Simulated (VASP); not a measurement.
A run of VASP 6.6.1 is set up as follows.

File INCAR:

```
SYSTEM = Cu2O
PREC     = Accurate       ! precision mode
ENCUT    = 600            ! plane-wave cutoff, eV
EDIFF    = 1E-6           ! SCF threshold, eV
ISMEAR   = 0              ! smearing method
SIGMA    = 0.02           ! smearing width, eV
LREAL    = .FALSE.        ! projectors in reciprocal space
LASPH    = .TRUE.         ! aspherical terms in the spheres
NELM     = 120            ! most SCF steps
ALGO     = Normal         ! electronic algorithm
ISIF     = 2              ! what is computed and relaxed
LWAVE    = .FALSE.        ! write WAVECAR
LCHARG   = .FALSE.        ! write CHGCAR
GGA      = PE             ! functional
NBANDS   = 37             ! bands
GGA_COMPAT= .FALSE.
```

File KPOINTS:

```
regular mesh
0
G
  8 8 8
  0 0 0
```

File POSCAR:

```
Cu2O
1.0
    4.3825416913      0.0000000000      0.0000000000
    0.0000000000      4.3825416913      0.0000000000
    0.0000000000      0.0000000000      4.3825416913
Cu O
4 2
Direct
    0.2500000000      0.2500000000      0.2500000000
    0.2500000000      0.7500000000      0.7500000000
    0.7500000000      0.7500000000      0.2500000000
    0.7500000000      0.2500000000      0.7500000000
    0.0000000000      0.0000000000      0.0000000000
    0.5000000000      0.5000000000      0.5000000000
```

Potentials or basis: VASP PAW PBE potentials, release 64 (Cu, O).

The run is started by

```console
$ cat potpaw_PBE.64/Cu/POTCAR potpaw_PBE.64/O/POTCAR > POTCAR
$ mpirun -np 1 vasp_std > vasp.out
```

(1) Estimate the band gap on the k mesh.

(2) Estimate the pressure.

Results:

(1) 0.36 eV.

(2) -5.2 GPa.

Caveat: the cell stands under tension; semilocal functionals underestimate gaps, and a narrow one can read as zero.

Time and hardware: the PBE single point behind this (6 atoms in its input) took 2.8 min (wall time) on one MPI rank of Intel Xeon 8259CL. The host was shared, so the time is rough.
